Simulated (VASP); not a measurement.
Wanted: the native input for a VASP 6.6.1 run.

```
Task                    : single point
Functional              : PBE
Potentials or basis     : VASP PAW PBE potentials, release 64 (Dy_3, O), 4f in core
Cutoff                  : 520 eV
k mesh                  : 12 × 12 × 16
Occupations             : gaussian, width 0.1 eV
Spin                    : no spin polarisation
Dipole correction       : no
k mesh for the DOS      : 18 × 18 × 24
Mended                  : yes
Occupations for the DOS : tetrahedron
Further INCAR settings  : ALGO = Normal; EDIFF = 1e-06
```

Crystal: DyO2.

```
CELL_PARAMETERS angstrom
3.66924 0.00000 0.00000
-1.83462 3.17765 0.00000
0.00000 0.00000 2.98011
ATOMIC_POSITIONS crystal
Dy 0.00000 0.00000 0.00000
O 0.33333 0.66667 0.50000
O 0.66667 0.33333 0.50000
```

The input as run:

POSCAR

```
DyO2
1.0
    3.6692381254      0.0000000000      0.0000000000
   -1.8346190627      3.1776534291      0.0000000000
    0.0000000000      0.0000000000      2.9801069117
Dy O
1 2
Direct
    0.0000000000      0.0000000000      0.0000000000
    0.3333333333      0.6666666667      0.5000000000
    0.6666666667      0.3333333333      0.5000000000
```

INCAR.step1

```
PREC = Accurate ; ENCUT = 520
EDIFF = 1E-6 ; ISMEAR = 0
SIGMA = 0.1 ; LREAL = False
LASPH = True ; NELM = 200
ALGO = Normal ; ISIF = 2
LWAVE = False ; LCHARG = True
LMAXMIX = 6 ; GGA = PE
NBANDS = 18 ; GGA_COMPAT = False
NEDOS = 2001 ; LORBIT = 11
```

KPOINTS.step1

```
regular mesh
0
Gamma
  12 12 16
```

INCAR.step2

```
PREC = Accurate ; ENCUT = 520
EDIFF = 1E-6 ; ISMEAR = -5
SIGMA = 0.1 ; LREAL = False
LASPH = True ; NELM = 200
ALGO = Normal ; ISIF = 2
LWAVE = False ; LCHARG = False
LMAXMIX = 6 ; GGA = PE
LORBIT = 10 ; NEDOS = 2001
ICHARG = 11 ; GGA_COMPAT = False
```

KPOINTS.step2

```
regular mesh
0
Gamma
  18 18 24
```

Potentials or basis: VASP PAW PBE potentials, release 64 (Dy_3, O), 4f in core.

The run is started by

```console
$ cat potpaw_PBE.64/Dy_3/POTCAR potpaw_PBE.64/O/POTCAR > POTCAR
$ cp INCAR.step1 INCAR
$ cp KPOINTS.step1 KPOINTS
$ mpirun -np 1 vasp_std > vasp.out
$ cp INCAR.step2 INCAR
$ cp KPOINTS.step2 KPOINTS
$ mpirun -np 1 vasp_std > vasp.out
```

Results of the run:

```yaml
Valence_electrons_inside_the_program's_atomic_spheres: Dy 7.92; O 4.90
```

Caveat: an odd number of electrons without spin polarisation forces a metal; a magnetic or distorted state may lie lower; the run has no spin polarisation.

It took 110 s on 1 thread of Intel(R) Xeon(R) 6975P-C (Granite Rapids) (shared host), peak memory 0.35 GiB.
